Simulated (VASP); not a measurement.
## ScSi2: single point with PBE

The system is ScSi2.

```xyz
3
Lattice="4.0183 0.0000 0.0000 -2.0091 3.4799 0.0000 0.0000 0.0000 3.6313" Properties=species:S:1:pos:R:3 pbc="T T T"
Sc    0.0000    0.0000    0.0000
Si    0.0000    2.3200    1.8156
Si    2.0091    1.1600    1.8156
```

```yaml
Program: VASP 6.6.1
Task: single point
Functional: PBE
Potentials_or_basis: VASP PAW PBE potentials, release 64 (Sc_sv, Si)
Cutoff: 500 eV
k_mesh: 6 × 6 × 4
Occupations: gaussian, width 0.1 eV
Spin: no spin polarisation
```

```
Pressure               : 0.1 GPa
Band gap on the k mesh : zero (an odd number of electrons rules out a gap without spin polarisation)
```

Stress tensor (GPa, compression positive):
```
0.16 0.00 0.00
0.00 0.16 0.00
0.00 0.00 0.02
```

Levels at points of the mesh, in eV from the Fermi level:
```csv
k point,band 8,band 9,band 10,band 11,band 12,band 13
"(0.00, 0.00, 0.00)",-1.72,-1.19,-1.19,0.62,0.62,1.68
"(0.50, 0.00, 0.00)",-2.78,-1.71,1.17,1.64,1.66,1.93
"(0.00, 0.00, 0.50)",-2.48,-1.38,-1.38,0.21,0.21,0.40
"(0.50, 0.00, 0.50)",-4.12,-3.57,-0.48,2.09,2.33,2.94
```

It took 24 s on 1 thread of Intel Xeon 8259CL, with other jobs on the host, peak memory 0.17 GiB.

Caveat: the k points lie up to 0.43 Å⁻¹ apart, too coarse for converged energies and pressures of a metal; an odd number of electrons without spin polarisation forces a metal; a magnetic or distorted state may lie lower.
